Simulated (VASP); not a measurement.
# LiZr2Mo (P6/mmm) in VASP: notebook

Runs on LiZr2Mo. Level: PBE. Tasks: single point, relaxation of cell and atoms.

Program: VASP 6.6.1. These are calculated values, not measurements. Logs are shortened: lines on timing, memory, paths and dates and some standing lists are left out, and cuts for length are marked.

**1. The cell of the first run**

Symmetry: P6/mmm, No. 191, hexagonal system. The conventional cell has a = 4.687 Å, b = 4.687 Å, c = 4.195 Å, α = 90.00°, β = 90.00°, γ = 120.00°. Within 2.8 Å of Li (site symmetry 6/mmm) lie 2 Mo at 2.10 Å and 6 Zr at 2.71 Å. Zr (site symmetry -6m2) has 3 Li at 2.71 Å and 3 Zr at 2.71 Å and 6 Mo at 3.42 Å within 3.6 Å. Mo (site symmetry 6/mmm) has 2 Li at 2.10 Å within 2.8 Å.

The cell was generated, and may not be a known phase.

**2. Single point, PBE**

INCAR

```
SYSTEM = LiZr2Mo
PREC = Accurate
ENCUT = 520
EDIFF = 1E-6
ISMEAR = 0
SIGMA = 0.1
LREAL = .False.
LASPH = .True.
NELM = 100
ALGO = Normal
ISIF = 2
LWAVE = .False.
LCHARG = .False.
GGA = PE
NBANDS = 28
```

KPOINTS

```
regular mesh
0
Gamma
  6 6 4
  0 0 0
```

POSCAR

```
LiZr2Mo
1.0
    4.6873485088      0.0000000034      0.0000000000
   -2.3436742573      4.0593628833      0.0000000000
    0.0000000000      0.0000000000      4.1946621729
Li Zr Mo
1 2 1
Direct
    0.0000000000      0.0000000000      0.0000000000
    0.3333333333      0.6666666667      0.0000000000
    0.6666666667      0.3333333333      0.0000000000
    0.0000000000      0.0000000000      0.5000000000
```

Potentials or basis: VASP PAW PBE potentials, release 64 (Li_sv, Zr_sv, Mo_sv).

Started as:

```sh
cat potpaw_PBE.64/Li_sv/POTCAR potpaw_PBE.64/Zr_sv/POTCAR potpaw_PBE.64/Mo_sv/POTCAR > POTCAR
mpirun -np 1 vasp_std > vasp.out
```

OUTCAR:

```text
SYSTEM = LiZr2Mo
   PREC = Accurate
   ENCUT = 520
   EDIFF = 1E-6
   ISMEAR = 0
   LREAL = .False.
   LASPH = .True.
   NELM = 100
   ISIF = 2
   GGA = PE

 ion  position               nearest neighbor table
   1  0.000  0.000  0.000-   4 2.10   4 2.10   2 2.71   3 2.71   2 2.71   3 2.71   3 2.71   2 2.71

   2  0.333  0.667  0.000-   1 2.71   3 2.71   3 2.71   1 2.71   1 2.71   3 2.71   4 3.42   4 3.42
                             4 3.42   4 3.42   4 3.42   4 3.42
   3  0.667  0.333  0.000-   1 2.71   2 2.71   2 2.71   1 2.71   1 2.71   2 2.71   4 3.42   4 3.42
                             4 3.42   4 3.42   4 3.42   4 3.42
   4  0.000  0.000  0.500-   1 2.10   1 2.10   3 3.42   2 3.42   2 3.42   3 3.42   2 3.42   2 3.42
                             3 3.42   3 3.42   3 3.42   3 3.42   2 3.42   2 3.42

  LATTYP: Found a hexagonal cell.
 ALAT       =     4.6873485088
 C/A-ratio  =     0.8948901847

  Lattice vectors:

 A1 = (   4.6873485088,   0.0000000034,   0.0000000000)
 A2 = (  -2.3436742573,   4.0593628833,   0.0000000000)
 A3 = (   0.0000000000,   0.0000000000,   4.1946621729)

Analysis of symmetry for initial positions (statically):
=====================================================================
 Subroutine PRICEL returns:
 Original cell was already a primitive cell.

 Routine SETGRP: Setting up the symmetry group for a
 hexagonal supercell.

 Subroutine GETGRP returns: Found 24 space group operations
 (whereof 24 operations were pure point group operations)
 out of a pool of 24 trial point group operations.

The static configuration has the point symmetry D_6h.

Analysis of symmetry for dynamics (positions and initial velocities):
=====================================================================
 Subroutine PRICEL returns:
 Original cell was already a primitive cell.

 Routine SETGRP: Setting up the symmetry group for a
 hexagonal supercell.

 Subroutine GETGRP returns: Found 24 space group operations
 (whereof 24 operations were pure point group operations)
 out of a pool of 24 trial point group operations.

The dynamic configuration has the point symmetry D_6h.

 Subroutine INISYM returns: Found 24 space group operations
 (whereof 24 operations are pure point group operations),
 and found     1 'primitive' translations

----------------------------------------------------------------------------------------

                                     Primitive cell

  volume of cell :      79.8146

  direct lattice vectors                    reciprocal lattice vectors
     4.687348509  0.000000003  0.000000000     0.213340228  0.123172038  0.000000000
    -2.343674257  4.059362883  0.000000000    -0.000000000  0.246344076  0.000000000
     0.000000000  0.000000000  4.194662173     0.000000000  0.000000000  0.238398221

  length of vectors
     4.687348509  4.687348509  4.194662173     0.246344076  0.246344076  0.238398221

  position of ions in fractional coordinates (direct lattice)
     0.000000000  0.000000000  0.000000000
     0.333333333  0.666666667  0.000000000
     0.666666667  0.333333333  0.000000000
     0.000000000  0.000000000  0.500000000

  ion indices of the primitive-cell ions
   primitive index   ion index
                 1           1
                 2           2
                 3           3
                 4           4

----------------------------------------------------------------------------------------

 KPOINTS: regular mesh

Automatic generation of k-mesh.
 Grid dimensions read from file:
 generate k-points for:    6    6    4

 Generating k-lattice:

  Cartesian coordinates                     Fractional coordinates (reciprocal lattice)
     0.035556705  0.020528673  0.000000000     0.166666667 -0.000000000  0.000000000
    -0.000000000  0.041057346  0.000000000    -0.000000000  0.166666667  0.000000000
     0.000000000  0.000000000  0.059599555     0.000000000  0.000000000  0.250000000

  Length of vectors
     0.041057346  0.041057346  0.059599555

  Shift w.r.t. Gamma in fractional coordinates (k-lattice)
     0.000000000  0.000000000  0.000000000

 Subroutine IBZKPT returns following result:
 ===========================================

 Found     21 irreducible k-points:

 Following reciprocal coordinates:
            Coordinates               Weight
  0.000000  0.000000  0.000000      1.000000
  0.166667  0.000000  0.000000      6.000000
  0.333333  0.000000  0.000000      6.000000
  0.500000  0.000000  0.000000      3.000000
  0.166667  0.166667  0.000000      6.000000
  0.333333  0.166667  0.000000     12.000000
[... 13 lines left out ...]
  0.333333  0.166667  0.500000     12.000000
  0.333333  0.333333  0.500000      2.000000
   k-points           NKPTS =     21   k-points in BZ     NKDIM =     21   number of bands    NBANDS=     28
   number of dos      NEDOS =    301   number of ions     NIONS =      4
   total plane-waves  NPLWV =  41472
   dimension x,y,z NGX =    36 NGY =   36 NGZ =   32
   dimension x,y,z NGXF=    72 NGYF=   72 NGZF=   64
   ions per type =               1   2   1
   NGX,Y,Z   is equivalent  to a cutoff of  12.77, 12.77, 12.68 a.u.
   NGXF,Y,Z  is equivalent  to a cutoff of  25.54, 25.54, 25.36 a.u.
 SYSTEM =  LiZr2Mo
   PREC   = accura    normal or accurate (medium, high low for compatibility)
   ISTART =      0    job   : 0-new  1-cont  2-samecut
   ICHARG =      2    charge: 1-file 2-atom 10-const
   ISPIN  =      1    spin polarized calculation?
   LNONCOLLINEAR =      F non collinear calculations
   LSORBIT =      F    spin-orbit coupling
   LASPH  =      T    aspherical Exc in radial PAW
   ENCUT  =  520.0 eV  38.22 Ry    6.18 a.u.   8.72  8.72  7.80*2*pi/ulx,y,z
   NELM   =    100;   NELMIN=  2; NELMDL= -5     # of ELM steps
   EDIFF  = 0.1E-05   stopping-criterion for ELM
   LREAL  =      F    real-space projection
   EDIFFG = 0.1E-04   stopping-criterion for IOM
   NSW    =      0    number of steps for IOM
   IBRION =     -1    ionic relax: 0-MD 1-quasi-New 2-CG
   NFREE  =      0    steps in history (QN), initial steepest desc. (CG)
   ISIF   =      2    stress and relaxation
   ISYM   =      2    0-nonsym 1-usesym 2-fastsym
   POTIM  = 0.5000    time-step for ionic-motion
   TEBEG  =    0.0;   TEEND  =   0.0 temperature during run
   PSTRESS=    0.0 pullay stress
   NELECT =      41.0000    total number of electrons
   NUPDOWN=      -1.0000    fix difference up-down
   EMIN   =  10.00;   EMAX   =-10.00  energy-range for DOS
   EFERMI =   0.00;   METHOD = LEGACY
   ISMEAR =     0;   SIGMA  =   0.10  broadening in eV -4-tet -1-fermi 0-gaus
   EFERMI_NEDOS =   21; number of points for ismear=-14 and -15
   IALGO  =     38    algorithm
   IMIX   =      4    mixing-type and parameters
     AMIX     =   0.40;   BMIX     =  1.00
     AMIX_MAG =   1.60;   BMIX_MAG =  1.00
  volume/ion in A,a.u.               =      19.95       134.65
  Fermi-wavevector in a.u.,A,eV,Ry     =   1.311119  2.477655 23.388861  1.719033
  Thomas-Fermi vector in A             =   2.441602
   LORBIT       =      0    0 simple, 1 ext, 2 COOP (PROOUT), +10 PAW based schemes
   GGA     = PE    functional components
   LHFCALC =     F    Hartree Fock is set to
   AEXX    =    0.0000 exact exchange contribution
   IVDW    =     0    specifies the selected vdW correction
   LEPSILON=     F    determine dielectric tensor
   LRPA    =     F    only Hartree local field effects (RPA)
 non-spin polarized calculation
 Gauss-broadening in eV      SIGMA  =   0.10
  energy-cutoff  :      520.00
  volume of cell :       79.81
 maximum number of plane-waves:      2168
 NGX is ok and might be reduce to    36

 number of electron      40.9999995 magnetization

 Free energy of the ion-electron system (eV)
  ---------------------------------------------------
  ext. energy  EPLUGINS =         0.00000000
  ---------------------------------------------------
  free energy    TOTEN  =       -24.31741981 eV

  energy without entropy =      -24.27277992  energy(sigma->0) =      -24.29509986

 E-fermi :   7.2900     XC(G=0): -10.7399

 val. band max:        7.2820307340   @ k =   0.1667   0.1667   0.2500
 cond. band min:       7.2919758509   @ k =   0.3333   0.3333   0.2500
 fundamental gap:      0.0099451169
 Fermi energy:         7.2899649053

 k-point     1 :       0.0000    0.0000    0.0000
  band No.  band energies     occupation
      1     -53.4063      2.00000
      2     -41.4621      2.00000
      3     -41.0162      2.00000
      4     -37.4731      2.00000
      5     -27.5188      2.00000
      6     -27.5188      2.00000
[... 20 lines left out ...]
     27       9.5468      0.00000
     28      10.6617      0.00000

 k-point     2 :       0.1667    0.0000    0.0000
  band No.  band energies     occupation
      1     -53.4063      2.00000
      2     -41.4365      2.00000
      3     -41.0435      2.00000
      4     -37.4740      2.00000
      5     -27.5193      2.00000
      6     -27.5191      2.00000
[... 20 lines left out ...]
     27       9.6137      0.00000
     28       9.7920      0.00000

 k-point     3 :       0.3333    0.0000    0.0000
  band No.  band energies     occupation
      1     -53.4062      2.00000
      2     -41.3700      2.00000
      3     -41.1131      2.00000
      4     -37.4755      2.00000
      5     -27.5203      2.00000
      6     -27.5196      2.00000
[... 20 lines left out ...]
     27      10.0329      0.00000
     28      10.0741      0.00000

 k-point     4 :       0.5000    0.0000    0.0000
  band No.  band energies     occupation
      1     -53.4062      2.00000
      2     -41.3163      2.00000
      3     -41.1684      2.00000
      4     -37.4763      2.00000
      5     -27.5208      2.00000
      6     -27.5199      2.00000
[... 485 lines left out ...]
     27      10.9160      0.00000
     28      11.3006      0.00000

 k-point    20 :       0.3333    0.1667    0.5000
  band No.  band energies     occupation
      1     -53.4036      2.00000
      2     -41.3152      2.00000
      3     -41.1672      2.00000
      4     -37.5133      2.00000
      5     -27.5204      2.00000
      6     -27.5185      2.00000
[... 20 lines left out ...]
     27      10.7857      0.00000
     28      11.7358      0.00000

 k-point    21 :       0.3333    0.3333    0.5000
  band No.  band energies     occupation
      1     -53.4036      2.00000
      2     -41.2416      2.00000
      3     -41.2416      2.00000
      4     -37.5138      2.00000
      5     -27.5197      2.00000
      6     -27.5197      2.00000
[... 20 lines left out ...]
     27      10.3879      0.00000
     28      11.8281      0.00000

------------------------ aborting loop because EDIFF is reached ----------------------------------------

  FORCE on cell =-STRESS in cart. coord.  units (eV):
  Direction    XX          YY          ZZ          XY          YZ          ZX
  --------------------------------------------------------------------------------------
  -------------------------------------------------------------------------------------
  Total        0.1138633      0.1138633      0.1238619      0.0000000      0.0000000      0.0000000
  in kB        2.2856636      2.2856636      2.4863717      0.0000000      0.0000000      0.0000000
  external PRESSURE =       2.3525663 kB  Pullay stress =       0.0000000 kB

 VOLUME and BASIS-vectors are now :
 -----------------------------------------------------------------------------
  energy-cutoff  :      520.00
  volume of cell :       79.81
      direct lattice vectors                 reciprocal lattice vectors
     4.687348509  0.000000003  0.000000000     0.213340228  0.123172038  0.000000000
    -2.343674257  4.059362883  0.000000000    -0.000000000  0.246344076  0.000000000
     0.000000000  0.000000000  4.194662173     0.000000000  0.000000000  0.238398221

 POSITION                                       TOTAL-FORCE (eV/Angst)
 -----------------------------------------------------------------------------------
      0.00000      0.00000      0.00000         0.000000      0.000000      0.000000
     -0.00000      2.70624      0.00000        -0.000000     -0.000000     -0.000000
      2.34367      1.35312      0.00000         0.000000     -0.000000      0.000000
      0.00000      0.00000      2.09733         0.000000      0.000000      0.000000
 -----------------------------------------------------------------------------------
    total drift:                                0.000000      0.000000      0.000000

  FREE ENERGIE OF THE ION-ELECTRON SYSTEM (eV)
  ---------------------------------------------------
  free  energy   TOTEN  =       -24.3174198132 eV

  energy  without entropy=      -24.2727799157  energy(sigma->0) =      -24.29509986
```

Run time: 43 s. Hardware: 1 thread of Intel Xeon Platinum 8259CL at 2.50GHz (Skylake/Cascade Lake), shared host; peak memory 0.21 GiB.

Results:

```yaml
Free_energy: -24.3174 eV
Band_gap_on_the_k_mesh: zero (an odd number of electrons rules out a gap without spin polarisation)
```

Caveat: the k points lie up to 0.37 Å⁻¹ apart, too coarse for converged energies and pressures of a metal; the cutoff is under 1.25 times the usual one of these potentials, so pressure, stress and relaxed cells hold a basis-set (Pulay) error.

**3. Relaxation of cell and atoms, PBE**

This run uses another cell than the first one, of 17.85 Å³/atom.

INCAR

```
PREC = Accurate
ENCUT = 600
EDIFF = 1E-7
ISMEAR = 0
SIGMA = 0.1
LREAL = False
LASPH = True
NELM = 60
ALGO = Normal
ISIF = 3
LWAVE = False
LCHARG = False
GGA = PE
IBRION = 2
NSW = 90
EDIFFG = -0.04
```

KPOINTS

```
Automatic mesh
0
Gamma
  6 6 4
```

POSCAR

```
LiZr2Mo
1.0
    4.0036600900      0.0000000000      0.0000000000
   -2.0018300500      3.4672713500      0.0000000000
    0.0000000000      0.0000000000      5.1430649400
Li Zr Mo
1 2 1
Direct
    0.0000000000      0.0000000000      0.0000000000
    0.3333333300      0.6666666700      0.0000000000
    0.6666666700      0.3333333300      0.0000000000
    0.0000000000      0.0000000000      0.5000000000
```

Potentials or basis: VASP PAW PBE potentials, release 64 (Li_sv, Zr_sv, Mo_sv).

Started as:

```sh
cat potpaw_PBE.64/Li_sv/POTCAR potpaw_PBE.64/Zr_sv/POTCAR potpaw_PBE.64/Mo_sv/POTCAR > POTCAR
mpirun -np 1 vasp_std > vasp.out
```

Wall time 3.9 min (1 thread of Intel Xeon Platinum 8259CL at 2.50GHz (Skylake/Cascade Lake), shared host); peak memory 0.24 GiB.

Results (log left out):

```
Free energy                           : -24.2995 eV
Relaxed volume                        : 19.97 Å³/atom
Relaxed cell                          : a = 4.683 Å, b = 4.683 Å, c = 4.207 Å, α = 90.00°, β = 90.00°, γ = 120.00°
Space group after relaxing (to 0.1 Å) : P6/mmm (No. 191)
Energy gained by relaxing             : 965.8 meV/atom
Ionic steps                           : 5
Pressure after relaxing               : -0.1 GPa
Band gap on the k mesh                : zero (an odd number of electrons rules out a gap without spin polarisation)
```

Stress tensor (GPa, compression positive):
```
-0.18  0.00  0.00
 0.00 -0.18  0.00
 0.00  0.00 -0.05
```

The path:
```
step  energy change (eV)  largest force (eV/Å)  pressure (GPa)  volume (Å³)
   1              0.0000                0.0000           20.43        71.39
   2             -3.4017                0.0000           -9.17        93.93
   3             -3.5156                0.0000           -6.21        89.28
   4             -3.8623                0.0000           -0.51        80.32
   5             -3.8633                0.0000           -0.13        79.90
```

Final structure:
```xyz
4
Lattice="4.6829 0.0000 0.0000 -2.3415 4.0555 0.0000 0.0000 0.0000 4.2070" Properties=species:S:1:pos:R:3 pbc="T T T"
Li    0.0000    0.0000    0.0000
Zr    0.0000    2.7037    0.0000
Zr    2.3415    1.3518    0.0000
Mo    0.0000    0.0000    2.1035
```

Levels at points of the mesh, in eV from the Fermi level:
```csv
k point,band 17,band 18,band 19,band 20,band 21,band 22,band 23,band 24
"(0.00, 0.00, 0.00)",-0.82,-0.57,-0.57,-0.47,-0.47,0.51,0.51,1.37
"(0.50, 0.00, 0.00)",-1.53,-0.95,-0.70,-0.07,-0.03,0.10,0.11,0.96
"(0.00, 0.00, 0.50)",-2.29,-1.72,-1.72,-0.74,1.61,2.06,2.29,2.29
"(0.50, 0.00, 0.50)",-1.62,-1.11,-0.72,-0.34,0.09,0.09,0.58,1.07
```

Caveat: the cutoff is under 1.25 times the usual one of these potentials, so pressure, stress and relaxed cells hold a basis-set (Pulay) error; a cell axis changed by over 15 % at a fixed basis, so the end point is rough.
